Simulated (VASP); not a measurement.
# Li3Ta (P6_3/mmc) in VASP: further runs

The runs below take Li3Ta through single point, relaxation of cell and atoms, with PBE.

All numbers are computed with VASP 6.6.1; they aren't measurements. Logs are shortened: lines on timing, memory, paths and dates and some standing lists are left out, and cuts for length are marked.

## (1) The cell of the first run

It takes space group P6_3/mmc (No. 194, hexagonal). The conventional cell has a = 5.369 Å, b = 5.369 Å, c = 4.310 Å, α = 90.00°, β = 90.00°, γ = 120.00°. Within 3.5 Å of Li (site symmetry mm2) lie 4 Ta at 2.65 to 2.68 Å and 8 Li at 2.66 to 2.69 Å. Ta (site symmetry -6m2) has 12 Li at 2.65 to 2.68 Å within 3.5 Å.

## (2) Single point, PBE

The input, INCAR:

```
SYSTEM = Li3Ta
ALGO     = Normal         ! electronic algorithm
EDIFF    = 1E-6           ! SCF threshold, eV
ENCUT    = 520            ! plane-wave cutoff, eV
GGA      = PE             ! functional
ISIF     = 2              ! what is computed and relaxed
ISMEAR   = 0              ! smearing method
LASPH    = .TRUE.         ! aspherical terms in the spheres
LCHARG   = .FALSE.        ! write CHGCAR
LREAL    = .FALSE.        ! projectors in reciprocal space
LWAVE    = .FALSE.        ! write WAVECAR
NBANDS   = 30             ! bands
NELM     = 80             ! most SCF steps
PREC     = Accurate       ! precision mode
SIGMA    = 0.1            ! smearing width, eV
```

The input, KPOINTS:

```
k-points
0
G
  6 6 4
  0 0 0
```

The input, POSCAR:

```
Li3Ta
1.0
    5.3691007805      0.0000000000      0.0000000000
   -2.6845503903      4.6497776714      0.0000000000
    0.0000000000      0.0000000000      4.3095317874
Li Ta
6 2
Direct
    0.8330000000      0.6660000000      0.2500000000
    0.1670000000      0.8330000000      0.7500000000
    0.3340000000      0.1670000000      0.2500000000
    0.1670000000      0.3340000000      0.7500000000
    0.8330000000      0.1670000000      0.2500000000
    0.6660000000      0.8330000000      0.7500000000
    0.3333333333      0.6666666667      0.2500000000
    0.6666666667      0.3333333333      0.7500000000
```

Potentials or basis: VASP PAW PBE potentials, release 64 (Li_sv, Ta_pv).

Command:

```sh
$ cat potpaw_PBE.64/Li_sv/POTCAR potpaw_PBE.64/Ta_pv/POTCAR > POTCAR
$ mpirun -np 1 vasp_std > vasp.out
```

OUTCAR:

```text
SYSTEM = Li3Ta
   EDIFF = 1E-6
   ENCUT = 520
   GGA = PE
   ISIF = 2
   ISMEAR = 0
   LASPH = .TRUE.
   LREAL = .FALSE.
   NELM = 80
   PREC = Accurate

 ion  position               nearest neighbor table
   1  0.833  0.666  0.250-   8 2.65   8 2.65   7 2.68   7 2.68
   2  0.167  0.833  0.750-   7 2.65   7 2.65   8 2.68   8 2.68
   3  0.334  0.167  0.250-   8 2.65   8 2.65   7 2.68   7 2.68
   4  0.167  0.334  0.750-   7 2.65   7 2.65   8 2.68   8 2.68
   5  0.833  0.167  0.250-   8 2.65   8 2.65   7 2.68   7 2.68
   6  0.666  0.833  0.750-   7 2.65   7 2.65   8 2.68   8 2.68
   7  0.333  0.667  0.250-   2 2.65   2 2.65   6 2.65   6 2.65   4 2.65   4 2.65   1 2.68   3 2.68
                             5 2.68   5 2.68   1 2.68   3 2.68
   8  0.667  0.333  0.750-   5 2.65   5 2.65   3 2.65   3 2.65   1 2.65   1 2.65   4 2.68   6 2.68
                             2 2.68   2 2.68   4 2.68   6 2.68

  LATTYP: Found a hexagonal cell.
 ALAT       =     5.3691007805
 C/A-ratio  =     0.8026542923

  Lattice vectors:

 A1 = (   5.3691007805,   0.0000000000,   0.0000000000)
 A2 = (  -2.6845503903,   4.6497776714,   0.0000000000)
 A3 = (   0.0000000000,   0.0000000000,   4.3095317874)

Analysis of symmetry for initial positions (statically):
=====================================================================
 Subroutine PRICEL returns:
 Original cell was already a primitive cell.

 Routine SETGRP: Setting up the symmetry group for a
 hexagonal supercell.

 Subroutine GETGRP returns: Found 24 space group operations
 (whereof 12 operations were pure point group operations)
 out of a pool of 24 trial point group operations.

The static configuration has the point symmetry D_3d.
 The point group associated with its full space group is D_6h.

Analysis of symmetry for dynamics (positions and initial velocities):
=====================================================================
 Subroutine PRICEL returns:
 Original cell was already a primitive cell.

 Routine SETGRP: Setting up the symmetry group for a
 hexagonal supercell.

 Subroutine GETGRP returns: Found 24 space group operations
 (whereof 12 operations were pure point group operations)
 out of a pool of 24 trial point group operations.

The dynamic configuration has the point symmetry D_3d.
 The point group associated with its full space group is D_6h.

 Subroutine INISYM returns: Found 24 space group operations
 (whereof 12 operations are pure point group operations),
 and found     1 'primitive' translations

----------------------------------------------------------------------------------------

                                     Primitive cell

  volume of cell :     107.5880

  direct lattice vectors                    reciprocal lattice vectors
     5.369100781  0.000000000  0.000000000     0.186250927  0.107532023  0.000000000
    -2.684550390  4.649777671  0.000000000     0.000000000  0.215064046  0.000000000
     0.000000000  0.000000000  4.309531787     0.000000000  0.000000000  0.232043769

  length of vectors
     5.369100781  5.369100781  4.309531787     0.215064046  0.215064046  0.232043769

  position of ions in fractional coordinates (direct lattice)
     0.833000000  0.666000000  0.250000000
     0.167000000  0.833000000  0.750000000
     0.334000000  0.167000000  0.250000000
     0.167000000  0.334000000  0.750000000
     0.833000000  0.167000000  0.250000000
     0.666000000  0.833000000  0.750000000
     0.333333333  0.666666667  0.250000000
     0.666666667  0.333333333  0.750000000

  ion indices of the primitive-cell ions
   primitive index   ion index
                 1           1
                 2           2
                 3           3
                 4           4
                 5           5
                 6           6
                 7           7
                 8           8

----------------------------------------------------------------------------------------

 KPOINTS: k-points

Automatic generation of k-mesh.
 Grid dimensions read from file:
 generate k-points for:    6    6    4

 Generating k-lattice:

  Cartesian coordinates                     Fractional coordinates (reciprocal lattice)
     0.031041821  0.017922004  0.000000000     0.166666667 -0.000000000  0.000000000
     0.000000000  0.035844008  0.000000000     0.000000000  0.166666667  0.000000000
     0.000000000  0.000000000  0.058010942     0.000000000  0.000000000  0.250000000

  Length of vectors
     0.035844008  0.035844008  0.058010942

  Shift w.r.t. Gamma in fractional coordinates (k-lattice)
     0.000000000  0.000000000  0.000000000

 Subroutine IBZKPT returns following result:
 ===========================================

 Found     21 irreducible k-points:

 Following reciprocal coordinates:
            Coordinates               Weight
  0.000000  0.000000  0.000000      1.000000
  0.166667  0.000000  0.000000      6.000000
  0.333333  0.000000  0.000000      6.000000
  0.500000  0.000000  0.000000      3.000000
  0.166667  0.166667  0.000000      6.000000
  0.333333  0.166667  0.000000     12.000000
[... 13 lines left out ...]
  0.333333  0.166667  0.500000     12.000000
  0.333333  0.333333  0.500000      2.000000
   k-points           NKPTS =     21   k-points in BZ     NKDIM =     21   number of bands    NBANDS=     30
   number of dos      NEDOS =    301   number of ions     NIONS =      8
   total plane-waves  NPLWV =  51200
   dimension x,y,z NGX =    40 NGY =   40 NGZ =   32
   dimension x,y,z NGXF=    80 NGYF=   80 NGZF=   64
   ions per type =               6   2
   NGX,Y,Z   is equivalent  to a cutoff of  12.39, 12.39, 12.34 a.u.
   NGXF,Y,Z  is equivalent  to a cutoff of  24.77, 24.77, 24.69 a.u.
 SYSTEM =  Li3Ta
   PREC   = accura    normal or accurate (medium, high low for compatibility)
   ISTART =      0    job   : 0-new  1-cont  2-samecut
   ICHARG =      2    charge: 1-file 2-atom 10-const
   ISPIN  =      1    spin polarized calculation?
   LNONCOLLINEAR =      F non collinear calculations
   LSORBIT =      F    spin-orbit coupling
   LASPH  =      T    aspherical Exc in radial PAW
   ENCUT  =  520.0 eV  38.22 Ry    6.18 a.u.   9.98  9.98  8.01*2*pi/ulx,y,z
   NELM   =     80;   NELMIN=  2; NELMDL= -5     # of ELM steps
   EDIFF  = 0.1E-05   stopping-criterion for ELM
   LREAL  =      F    real-space projection
   EDIFFG = 0.1E-04   stopping-criterion for IOM
   NSW    =      0    number of steps for IOM
   IBRION =     -1    ionic relax: 0-MD 1-quasi-New 2-CG
   NFREE  =      0    steps in history (QN), initial steepest desc. (CG)
   ISIF   =      2    stress and relaxation
   ISYM   =      2    0-nonsym 1-usesym 2-fastsym
   POTIM  = 0.5000    time-step for ionic-motion
   TEBEG  =    0.0;   TEEND  =   0.0 temperature during run
   PSTRESS=    0.0 pullay stress
   NELECT =      40.0000    total number of electrons
   NUPDOWN=      -1.0000    fix difference up-down
   EMIN   =  10.00;   EMAX   =-10.00  energy-range for DOS
   EFERMI =   0.00;   METHOD = LEGACY
   ISMEAR =     0;   SIGMA  =   0.10  broadening in eV -4-tet -1-fermi 0-gaus
   EFERMI_NEDOS =   21; number of points for ismear=-14 and -15
   IALGO  =     38    algorithm
   IMIX   =      4    mixing-type and parameters
     AMIX     =   0.40;   BMIX     =  1.00
     AMIX_MAG =   1.60;   BMIX_MAG =  1.00
  volume/ion in A,a.u.               =      13.45        90.75
  Fermi-wavevector in a.u.,A,eV,Ry     =   1.177173  2.224534 18.854080  1.385736
  Thomas-Fermi vector in A             =   2.313524
   LORBIT       =      0    0 simple, 1 ext, 2 COOP (PROOUT), +10 PAW based schemes
   GGA     = PE    functional components
   LHFCALC =     F    Hartree Fock is set to
   AEXX    =    0.0000 exact exchange contribution
   IVDW    =     0    specifies the selected vdW correction
   LEPSILON=     F    determine dielectric tensor
   LRPA    =     F    only Hartree local field effects (RPA)
 non-spin polarized calculation
 Gauss-broadening in eV      SIGMA  =   0.10
  energy-cutoff  :      520.00
  volume of cell :      107.59
 maximum number of plane-waves:      2916
 NGX is ok and might be reduce to    40

 number of electron      39.9999971 magnetization

 Free energy of the ion-electron system (eV)
  ---------------------------------------------------
  ext. energy  EPLUGINS =         0.00000000
  ---------------------------------------------------
  free energy    TOTEN  =       -28.21986483 eV

  energy without entropy =      -28.18197467  energy(sigma->0) =      -28.20091975

 E-fermi :   3.2306     XC(G=0):  -9.9422

 val. band max:        3.1940375950   @ k =   0.0000   0.0000   0.2500
 cond. band min:       3.2373019240   @ k =   0.1667   0.0000   0.5000
 fundamental gap:      0.0432643290
 Fermi energy:         3.2306287449

 k-point     1 :       0.0000    0.0000    0.0000
  band No.  band energies     occupation
      1     -41.6483      2.00000
      2     -41.5894      2.00000
      3     -41.5894      2.00000
      4     -41.5842      2.00000
      5     -41.5595      2.00000
      6     -41.5595      2.00000
[... 22 lines left out ...]
     29       7.9650      0.00000
     30       7.9650      0.00000

 k-point     2 :       0.1667    0.0000    0.0000
  band No.  band energies     occupation
      1     -41.6453      2.00000
      2     -41.5933      2.00000
      3     -41.5897      2.00000
      4     -41.5830      2.00000
      5     -41.5602      2.00000
      6     -41.5592      2.00000
[... 22 lines left out ...]
     29       8.3411      0.00000
     30       8.7297      0.00000

 k-point     3 :       0.3333    0.0000    0.0000
  band No.  band energies     occupation
      1     -41.6375      2.00000
      2     -41.6033      2.00000
      3     -41.5904      2.00000
      4     -41.5794      2.00000
      5     -41.5625      2.00000
      6     -41.5588      2.00000
[... 583 lines left out ...]
     29       7.9533      0.00000
     30       7.9533      0.00000

 k-point    21 :       0.3333    0.3333    0.5000
  band No.  band energies     occupation
      1     -41.5978      2.00000
      2     -41.5978      2.00000
      3     -41.5952      2.00000
      4     -41.5952      2.00000
      5     -41.5742      2.00000
      6     -41.5742      2.00000
[... 22 lines left out ...]
     29       8.5825      0.00000
     30       8.5825      0.00000

------------------------ aborting loop because EDIFF is reached ----------------------------------------

  FORCE on cell =-STRESS in cart. coord.  units (eV):
  Direction    XX          YY          ZZ          XY          YZ          ZX
  --------------------------------------------------------------------------------------
  -------------------------------------------------------------------------------------
  Total        7.2555301      7.2555301      5.5567650     -0.0000000      0.0000000      0.0000000
  in kB      108.0477932    108.0477932     82.7501489     -0.0000000      0.0000000      0.0000000
  external PRESSURE =      99.6152451 kB  Pullay stress =       0.0000000 kB

 VOLUME and BASIS-vectors are now :
 -----------------------------------------------------------------------------
  energy-cutoff  :      520.00
  volume of cell :      107.59
      direct lattice vectors                 reciprocal lattice vectors
     5.369100781  0.000000000  0.000000000     0.186250927  0.107532023  0.000000000
    -2.684550390  4.649777671  0.000000000     0.000000000  0.215064046  0.000000000
     0.000000000  0.000000000  4.309531787     0.000000000  0.000000000  0.232043769

 POSITION                                       TOTAL-FORCE (eV/Angst)
 -----------------------------------------------------------------------------------
      2.68455      3.09675      1.07738        -0.000000      0.290427      0.000000
     -1.33959      3.87326      3.23215        -0.251517      0.145213     -0.000000
      1.34496      0.77651      1.07738        -0.251517     -0.145213      0.000000
     -0.00000      1.55303      3.23215         0.000000     -0.290427     -0.000000
      4.02414      0.77651      1.07738         0.251517     -0.145213      0.000000
      1.33959      3.87326      3.23215         0.251517      0.145213     -0.000000
     -0.00000      3.09985      1.07738         0.000000      0.000000      0.000000
      2.68455      1.54993      3.23215        -0.000000      0.000000      0.000000
 -----------------------------------------------------------------------------------
    total drift:                               -0.000000      0.000000      0.000000

  FREE ENERGIE OF THE ION-ELECTRON SYSTEM (eV)
  ---------------------------------------------------
  free  energy   TOTEN  =       -28.2198648266 eV

  energy  without entropy=      -28.1819746651  energy(sigma->0) =      -28.20091975
```

Wall time 90 s (1 thread of Oxide Virtual Turin-like, shared host); peak memory 0.2 GiB.

Results:

- Free energy: -28.2199 eV
- Largest force: 0.290 eV/Å
- Band gap on the k mesh: zero (bands 20 and 21 overlap by 0.79 eV)

Forces on the atoms (eV/Å):
```
Li   0.000  0.290  0.000
Li  -0.252  0.145  0.000
Li  -0.252 -0.145  0.000
Li   0.000 -0.290  0.000
Li   0.252 -0.145  0.000
Li   0.252  0.145  0.000
Ta   0.000  0.000  0.000
Ta   0.000  0.000  0.000
```

Caveat: the k points lie up to 0.36 Å⁻¹ apart, too coarse for converged energies and pressures of a metal; the cutoff is under 1.25 times the usual one of these potentials, so pressure, stress and relaxed cells hold a basis-set (Pulay) error; spin-orbit coupling is left out, which moves the levels of the heavy elements.

## (3) Single point, PBE

This run uses another cell than the first one, of 15.88 Å³/atom.

The input, INCAR:

```
SYSTEM = Li3Ta
ALGO     = Normal         ! electronic algorithm
EDIFF    = 1E-7           ! SCF threshold, eV
ENCUT    = 520            ! plane-wave cutoff, eV
GGA      = PE             ! functional
ISIF     = 2              ! what is computed and relaxed
ISMEAR   = 0              ! smearing method
LASPH    = .True.         ! aspherical terms in the spheres
LCHARG   = .True.         ! write CHGCAR
LELF     = .True.         ! ELF
LREAL    = .False.        ! projectors in reciprocal space
LVHAR    = .True.       
LWAVE    = .False.        ! write WAVECAR
NBANDS   = 30             ! bands
NELM     = 60             ! most SCF steps
PREC     = Accurate       ! precision mode
SIGMA    = 0.1            ! smearing width, eV
```

The input, KPOINTS:

```
k-points
0
Gamma
  6 6 4
  0 0 0
```

The input, POSCAR:

```
Li3Ta
1.0
    5.7121932897      0.0000000000      0.0000000000
   -2.8560966449      4.9469045002      0.0000000000
    0.0000000000      0.0000000000      4.4953767565
Li Ta
6 2
Direct
    0.8346327995      0.6692655990      0.2500000000
    0.1653672005      0.8346327995      0.7500000000
    0.3307344010      0.1653672005      0.2500000000
    0.1653672005      0.3307344010      0.7500000000
    0.8346327995      0.1653672005      0.2500000000
    0.6692655990      0.8346327995      0.7500000000
    0.3333333333      0.6666666667      0.2500000000
    0.6666666667      0.3333333333      0.7500000000
```

Potentials or basis: VASP PAW PBE potentials, release 64 (Li_sv, Ta_pv).

Command:

```sh
$ cat potpaw_PBE.64/Li_sv/POTCAR potpaw_PBE.64/Ta_pv/POTCAR > POTCAR
$ mpirun -np 1 vasp_std > vasp.out
```

OUTCAR:

```text
SYSTEM = Li3Ta
   EDIFF = 1E-7
   ENCUT = 520
   GGA = PE
   ISIF = 2
   ISMEAR = 0
   LASPH = .True.
   LREAL = .False.
   NELM = 60
   PREC = Accurate

 ion  position               nearest neighbor table
   1  0.835  0.669  0.250-   8 2.80   8 2.80   7 2.86   7 2.86
   2  0.165  0.835  0.750-   7 2.80   7 2.80   8 2.86   8 2.86
   3  0.331  0.165  0.250-   8 2.80   8 2.80   7 2.86   7 2.86
   4  0.165  0.331  0.750-   7 2.80   7 2.80   8 2.86   8 2.86
   5  0.835  0.165  0.250-   8 2.80   8 2.80   7 2.86   7 2.86
   6  0.669  0.835  0.750-   7 2.80   7 2.80   8 2.86   8 2.86
   7  0.333  0.667  0.250-   2 2.80   2 2.80   6 2.80   6 2.80   4 2.80   4 2.80   1 2.86   3 2.86
                             5 2.86   5 2.86   1 2.86   3 2.86
   8  0.667  0.333  0.750-   5 2.80   5 2.80   3 2.80   3 2.80   1 2.80   1 2.80   4 2.86   6 2.86
                             2 2.86   2 2.86   4 2.86   6 2.86

  LATTYP: Found a hexagonal cell.
 ALAT       =     5.7121932897
 C/A-ratio  =     0.7869791039

  Lattice vectors:

 A1 = (   5.7121932897,   0.0000000000,   0.0000000000)
[... 192 lines left out ...]
 Fermi energy:         2.3123086365

 k-point     1 :       0.0000    0.0000    0.0000
  band No.  band energies     occupation
      1     -42.6879      2.00000
      2     -42.6561      2.00000
      3     -42.6561      2.00000
      4     -42.6491      2.00000
      5     -42.6379      2.00000
      6     -42.6379      2.00000
[... 682 lines left out ...]
     29       6.9935      0.00000
     30       6.9935      0.00000

------------------------ aborting loop because EDIFF is reached ----------------------------------------

  FORCE on cell =-STRESS in cart. coord.  units (eV):
  Direction    XX          YY          ZZ          XY          YZ          ZX
  --------------------------------------------------------------------------------------
  -------------------------------------------------------------------------------------
  Total       -0.0230751     -0.0230751     -0.0880159      0.0000000      0.0000000     -0.0000000
  in kB       -0.2910394     -0.2910394     -1.1101180      0.0000000      0.0000000     -0.0000000
  external PRESSURE =      -0.5640656 kB  Pullay stress =       0.0000000 kB

 VOLUME and BASIS-vectors are now :
 -----------------------------------------------------------------------------
  energy-cutoff  :      520.00
  volume of cell :      127.03
      direct lattice vectors                 reciprocal lattice vectors
     5.712193290  0.000000000  0.000000000     0.175064104  0.101073308  0.000000000
    -2.856096645  4.946904500  0.000000000     0.000000000  0.202146615  0.000000000
     0.000000000  0.000000000  4.495376756     0.000000000  0.000000000  0.222450765

 POSITION                                       TOTAL-FORCE (eV/Angst)
 -----------------------------------------------------------------------------------
      2.85610      3.31079      1.12384        -0.000000      0.004594      0.000000
     -1.43918      4.12885      3.37153        -0.003978      0.002297     -0.000000
      1.41691      0.81806      1.12384        -0.003978     -0.002297     -0.000000
     -0.00000      1.63611      3.37153         0.000000     -0.004594     -0.000000
      4.29528      0.81806      1.12384         0.003978     -0.002297      0.000000
      1.43918      4.12885      3.37153         0.003978      0.002297      0.000000
     -0.00000      3.29794      1.12384        -0.000000      0.000000      0.000000
      2.85610      1.64897      3.37153        -0.000000      0.000000      0.000000
 -----------------------------------------------------------------------------------
    total drift:                               -0.000000      0.000000      0.000000

  FREE ENERGIE OF THE ION-ELECTRON SYSTEM (eV)
  ---------------------------------------------------
  free  energy   TOTEN  =       -28.7935850052 eV

  energy  without entropy=      -28.7549774163  energy(sigma->0) =      -28.77428121
```

Wall time 2.7 min (1 thread of Oxide Virtual Turin-like, shared host); peak memory 0.23 GiB.

Results:

```yaml
Free_energy: -28.7936 eV
Largest_force: 0.005 eV/Å
Band_gap_on_the_k_mesh: zero (bands 20 and 21 overlap by 0.59 eV)
```

Forces on the atoms (eV/Å):
```
Li   0.000  0.005  0.000
Li  -0.004  0.002  0.000
Li  -0.004 -0.002  0.000
Li   0.000 -0.005  0.000
Li   0.004 -0.002  0.000
Li   0.004  0.002  0.000
Ta   0.000  0.000  0.000
Ta   0.000  0.000  0.000
```

Caveat: the cutoff is under 1.25 times the usual one of these potentials, so pressure, stress and relaxed cells hold a basis-set (Pulay) error; spin-orbit coupling is left out, which moves the levels of the heavy elements.

(Part 1 of 2 ends here.)

The gap in the log of VASP goes by the Fermi energy; the results here count the filled bands.